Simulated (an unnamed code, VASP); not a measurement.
Two plane-wave programs on Rh

```
Rh
1.0
     0.00000    1.89995    1.89995
     1.89995    0.00000    1.89995
     1.89995    1.89995    0.00000
Rh
1
Direct
  0.00000 0.00000 0.00000
```

Alike in both runs: functional r2SCAN; k mesh 18 × 18 × 18; occupations gaussian, width 0.1 eV; no spin polarisation.

The unnamed code relaxed the structure, and its values are those at the end. VASP's run is a single point on that final structure, the one shown.

|  | VASP | unnamed code |
| --- | --- | --- |
| version | VASP 6.6.1 | unnamed code |
| potentials or method | VASP PAW PBE potentials, release 64 (Rh_sv_GW) | scalar-relativistic, plane waves, PAW |
| plane-wave cutoff (eV) | 680 | 500 |
| valence electrons in the cell | 17 | 17 |

VASP gave:

```
gap on the k mesh at the Fermi level (eV) : none
pressure (GPa)                            : 0.1
```

Which values does the unnamed code return?

gap on the k mesh at the Fermi level (eV): none; pressure (GPa): 0.0.

VASP's potentials were made for PBE, not for r2SCAN. A gap of «none» marks a metal or a gap that the smearing closes.

Run times:

- unnamed code: 13 s of wall time on 1 thread of an Arm Neoverse V2, started by `dft run input.yaml --threads 1 --pin off --max-ram 2560MiB --backend cpu --events-out ev --progress --plain --runs-dir out`.

Each time is that of a single run on a shared host, so it is rough. The unnamed code's time covers its whole relaxation, of 4 steps. The unnamed code was a development build. These times show the scale of the cost.
